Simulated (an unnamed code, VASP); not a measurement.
# Te2Mo in VASP and in the unnamed code

Contents of INCAR:

```
PREC = Accurate
ENCUT = 520
EDIFF = 1E-6
ISMEAR = 0
SIGMA = 0.05
LREAL = F
LASPH = T
NELM = 80
ALGO = Normal
ISIF = 2
LWAVE = F
LCHARG = T
GGA = CA
LVHAR = T
NBANDS = 35
KPAR = 4
```

Contents of KPOINTS:

```
Automatic mesh
0
Gamma
  12 12 2
```

The input POSCAR:

```
Te2Mo
1.0
    3.4699282939      0.0000000000      0.0000000000
   -1.7349641469      3.0050460519      0.0000000000
    0.0000000000      0.0000000000     25.1285054592
Te Mo
4 2
Direct
    0.3030068593      0.6444661469      0.0652056089
    0.6988101284      0.3568639804      0.7918890471
    0.6969931407      0.3555338531      0.9347943911
    0.3011898716      0.6431360196      0.2081109529
    0.3644073091      0.6894143957      0.8632306751
    0.6355926909      0.3105856043      0.1367693249
```

Input for the unnamed code:

```yaml
crystal:
  lattice:
    - [3.4699282939, 0.0, 0.0]
    - [-1.7349641469, 3.0050460519, 0.0]
    - [0.0, 0.0, 25.1285054592]
  atoms:
    - { symbol: Te, position: [0.3030068593, 0.6444661469, 0.0652056089] }
    - { symbol: Te, position: [0.6988101284, 0.3568639804, 0.7918890471] }
    - { symbol: Te, position: [0.6969931407, 0.3555338531, 0.9347943911] }
    - { symbol: Te, position: [0.3011898716, 0.6431360196, 0.2081109529] }
    - { symbol: Mo, position: [0.3644073091, 0.6894143957, 0.8632306751] }
    - { symbol: Mo, position: [0.6355926909, 0.3105856043, 0.1367693249] }
basis:
  ecutwfc: 420
kpoints:
  mp_grid: { grid: [12, 12, 2] }
hamiltonian:
  xc: lda
scf:
  occupations: { method: gaussian, width: 0.05 }
output:
  forces: true
  stress: true
  eigenvalues: true
  write_density: true
  write_potential: true
  elf: true
  volumetric_format: npy
```

Change from the starting cell: mode 4 (20.3 1/cm) frozen in, largest displacement +0.100 Å.

Alike in both runs: task single point; functional LDA; k mesh 12 × 12 × 2; occupations gaussian, width 0.05 eV; no spin polarisation.

|  | VASP | unnamed code |
| --- | --- | --- |
| version | VASP 6.6.1 | unnamed code |
| potentials or method | VASP PAW LDA potentials, release 64 (Te, Mo_sv) | scalar-relativistic, plane waves, PAW |
| plane-wave cutoff (eV) | 520 | 420 |
| valence electrons in the cell | 52 | 92 |

The unnamed code gave:

* gap on the k mesh at the Fermi level (eV): 0.94
* least direct gap on the mesh (eV): 1.18
* rms of the force components (eV/Å): 0.012

Q: Estimate VASP's values.

A: gap on the k mesh at the Fermi level (eV): 0.92; least direct gap on the mesh (eV): 1.18; rms of the force components (eV/Å): 0.027.

LDA's correlation is that of Perdew and Zunger in VASP and of Perdew and Wang (1992) in the unnamed code. Atom by atom the forces differ by 0.027 eV/Å (rms over components). VASP's potentials hold 52 valence electrons a cell and the unnamed code's 92, so a difference there can come from the potentials and not from the codes. The unnamed code's warnings: xc potential rough in thin density.

Spin-orbit coupling is off throughout.

Cost of the runs:

|  | VASP | unnamed code |
| --- | --- | --- |
| wall time | not given | 77 s |
| run on | 4 cores (one MPI rank each) | 2 threads |
| processor | Intel Xeon Platinum 8375C (Ice Lake) | AMD EPYC 7R43 (Zen 3) |
| launch command | `mpirun -np 4 vasp_std > vasp.out` | `dft run input.yaml --threads 2 --pin off --max-ram 5120MiB --backend cpu --events-out ev --progress --plain --runs-dir out` |

Each time is that of a single run on a host shared with other jobs, which can slow it. A run may also have computed things that aren't shown. The unnamed code was a development build.
